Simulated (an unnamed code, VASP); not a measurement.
Ti: VASP beside the unnamed code

```
CELL_PARAMETERS angstrom
4.74105 0.00000 0.00000
-2.37053 4.10587 0.00000
0.00000 0.00000 2.72882
ATOMIC_POSITIONS crystal
Ti 0.00000 0.00000 0.00000
Ti 0.33333 0.66667 0.50000
Ti 0.66667 0.33333 0.50000
```

Change from the starting cell: strain +0.050 along x and y, -0.025 along z, atoms carried along.

Alike in both runs: task single point; functional PBEsol; k mesh 12 × 12 × 18; occupations gaussian, width 0.15 eV; no spin polarisation.

|  | VASP | unnamed code |
| --- | --- | --- |
| version | VASP 6.6.1 | unnamed code |
| potentials or method | VASP PAW PBE potentials, release 64 (Ti_sv) | scalar-relativistic, plane waves, PAW |
| plane-wave cutoff (eV) | 550 | 420 |
| valence electrons in the cell | 36 | 36 |

|  | VASP | unnamed code | unnamed code less VASP |
| --- | --- | --- | --- |
| gap on the k mesh at the Fermi level (eV) | none | none | - |
| pressure (GPa) | -7.2 | -7.1 | +0.12 |
| traceless stress, the component that is largest in VASP (GPa) | 8.06 | 8.11 | +0.053 |

VASP's potentials were made for PBE, not for PBEsol. A gap of «none» marks a metal or a gap that the smearing closes. The functional is the same, so the differences come from potentials, cutoffs and numerics.

Time and hardware:

- unnamed code: 8.5 s of wall time on 2 threads of an AMD EPYC (Zen 3), started by `dft run input.yaml --threads 2 --pin off --max-ram 5120MiB --backend cpu --events-out ev --progress --plain --runs-dir out`.

Each time is that of a single run on a host shared with other jobs, which can slow it. A run may also have computed things that aren't shown. The unnamed code was a development build. These times show the scale of the cost.
